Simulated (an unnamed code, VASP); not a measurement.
Two plane-wave programs on Mn3Sb

Contents of INCAR:

```
PREC = Accurate
ENCUT = 520
EDIFF = 1E-6
ISMEAR = 0
SIGMA = 0.1
LREAL = F
LASPH = T
NELM = 150
ALGO = Fast
ISIF = 2
LWAVE = F
LCHARG = F
ISPIN = 2
MAGMOM = 2.16 2.16 2.16 0
LORBIT = 11
LMAXMIX = 4
GGA = PS
NBANDS = 34
```

Contents of KPOINTS:

```
Automatic mesh
0
Gamma
  12 12 12
```

POSCAR

```
Mn3Sb
1.0
    3.6798172747      0.0000000000      0.0000000000
    0.0000000000      3.6798172747      0.0000000000
    0.0000000000      0.0000000000      3.6798172747
Mn Sb
3 1
Direct
    0.0000000000      0.5000000000      0.5000000000
    0.5000000000      0.0000000000      0.5000000000
    0.5000000000      0.5000000000      0.0000000000
    0.0000000000      0.0000000000      0.0000000000
```

Input for the unnamed code:

```yaml
crystal:
  lattice:
    - [3.6798172747, 0.0, 0.0]
    - [0.0, 3.6798172747, 0.0]
    - [0.0, 0.0, 3.6798172747]
  atoms:
    - { symbol: Mn, position: [0.0, 0.5, 0.5], spin: 2.16 }
    - { symbol: Mn, position: [0.5, 0.0, 0.5], spin: 2.16 }
    - { symbol: Mn, position: [0.5, 0.5, 0.0], spin: 2.16 }
    - { symbol: Sb, position: [0.0, 0.0, 0.0] }
basis:
  ecutwfc: 420
kpoints:
  mp_grid: { grid: [12, 12, 12] }
hamiltonian:
  xc: pbesol
scf:
  occupations: { method: gaussian, width: 0.1 }
output:
  forces: true
  stress: true
  eigenvalues: true
  populations: true
magnetization:
  spin_polarized: true
```

Alike in both runs: task single point; functional PBEsol; k mesh 12 × 12 × 12; occupations gaussian, width 0.1 eV; collinear spin.

|  | VASP | unnamed code |
| --- | --- | --- |
| version | VASP 6.6.1 | unnamed code |
| potentials or method | VASP PAW PBE potentials, release 64 (Mn_pv, Sb) | scalar-relativistic, plane waves, PAW |
| plane-wave cutoff (eV) | 520 | 420 |
| valence electrons in the cell | 44 | 60 |

The unnamed code gave:

```
gap on the k mesh at the Fermi level (eV)                     : none
pressure (GPa)                                                : 14.2
net moment per atom (μB)                                      : 1.46
size of the moment on the site where the two differ most (μB) : 0.05
```

Question: Which values does VASP return?

Answer: gap on the k mesh at the Fermi level (eV): none; pressure (GPa): 14.6; net moment per atom (μB): 1.47; size of the moment on the site where the two differ most (μB): 0.07.

VASP's potentials were made for PBE, not for PBEsol. Site moments also hang on the region over which each program counts them. A gap of «none» marks a metal or a gap that the smearing closes. VASP's potentials hold 44 valence electrons a cell and the unnamed code's 60, so a difference there can come from the potentials and not from the codes.

Spin-orbit coupling is off throughout.

Run times:

- unnamed code: 31 s of wall time on 1 thread of an Arm Neoverse V2, started by `dft run input.yaml --threads 1 --pin off --max-ram 2560MiB --backend cpu --events-out ev --progress --plain --runs-dir out`.

Each run was timed once on a host shared with other jobs, which can slow it. A run may also have computed things that aren't shown. The unnamed code was a development build.
